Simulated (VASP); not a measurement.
Ag: single point with r2SCAN

Ag:

```
CELL_PARAMETERS angstrom
0.00000 2.04310 1.94094
2.04310 0.00000 1.94094
2.04310 2.04310 0.00000
ATOMIC_POSITIONS crystal
Ag 0.00000 0.00000 0.00000
```

This cell differs from its parent crystal: strain +0.000 along x and y, -0.050 along z.

```json
{
 "Program": "VASP 6.6.1",
 "Task": "single point",
 "Functional": "r2SCAN",
 "Potentials or basis": "VASP PAW PBE potentials, release 64 (Ag)",
 "Cutoff": "520 eV",
 "k mesh": "20 × 20 × 20",
 "Occupations": "gaussian, width 0.15 eV",
 "Spin": "no spin polarisation"
}
```

| Quantity | Value |
| --- | --- |
| Pressure | 8.4 GPa |
| Band gap on the k mesh | zero (an odd number of electrons rules out a gap without spin polarisation) |

Stress tensor (GPa, compression positive):
```
7.70 0.00 0.00
0.00 7.70 0.00
0.00 0.00 9.77
```

Levels at points of the mesh, in eV from the Fermi level:
| k point | band 3 | band 4 | band 5 | band 6 | band 7 | band 8 | band 9 | band 10 |
| --- | --- | --- | --- | --- | --- | --- | --- | --- |
| (0.00, 0.00, 0.00) | -5.47 | -5.13 | -4.41 | -4.05 | 16.79 | 20.52 | 20.52 | 21.37 |
| (0.50, 0.00, 0.00) | -5.22 | -3.41 | -3.24 | -0.50 | 4.00 | 15.86 | 18.55 | 19.96 |
| (0.50, 0.50, 0.00) | -3.37 | -3.07 | -3.07 | 2.32 | 8.29 | 10.75 | 10.75 | 17.69 |
| (0.50, 0.00, 0.50) | -3.38 | -3.23 | -2.98 | 1.34 | 6.93 | 11.68 | 11.82 | 18.63 |

Wall time 2 min on 1 thread of Intel(R) Xeon(R) 6975P-C (Granite Rapids) (shared host), peak memory 0.24 GiB.

Caveat: the cell differs from its parent crystal (strain +0.000 along x and y, -0.050 along z); the cell stands under pressure; the PAW data sets were made with another functional, which shifts forces and pressure a little.
